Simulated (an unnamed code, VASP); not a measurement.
Two plane-wave programs on Si

```xyz
4
Lattice="3.8017 0.0000 0.0000 -1.9008 3.2924 0.0000 0.0000 0.0000 6.2887" Properties=species:S:1:pos:R:3 pbc="T T T"
Si    0.0000    2.1949    0.4564
Si    1.9008    1.0975    3.6008
Si    0.0000    2.1949    2.6879
Si    1.9008    1.0975    5.8323
```

Alike in both runs: task single point; functional LDA; k mesh 12 × 12 × 6; occupations gaussian, width 0.03 eV; no spin polarisation.

```csv
,VASP,unnamed code
version,VASP 6.6.1,unnamed code
potentials or method,"VASP PAW LDA potentials, release 64 (Si), cutoff 520 eV","scalar-relativistic, plane waves, PAW"
valence electrons in the cell,16,16
```

```tsv
	VASP	unnamed code	unnamed code less VASP
gap on the k mesh at the Fermi level (eV)	none	none	-
pressure (GPa)	0.4	0.4	-0.06
traceless stress, the component that is largest in VASP (GPa)	6.28	6.29	+0.004
rms of the force components (eV/Å)	1.086	1.088	+0.0018
```

LDA's correlation is that of Perdew and Zunger in VASP and of Perdew and Wang (1992) in the unnamed code. Atom by atom the forces differ by 0.002 eV/Å (rms over components). A gap of «none» marks a metal or a gap that the smearing closes.

Time and hardware:

- unnamed code: 4.1 s of wall time on 2 threads of an Arm Neoverse N1, started by `dft run input.yaml --threads 2 --pin off --max-ram 4096MiB --backend cpu --events-out ev --progress --plain --runs-dir out`.

Each run was timed once on a host shared with other jobs, which can slow it. A time includes anything else that the run computed. The unnamed code was a development build. These times show the scale of the cost.
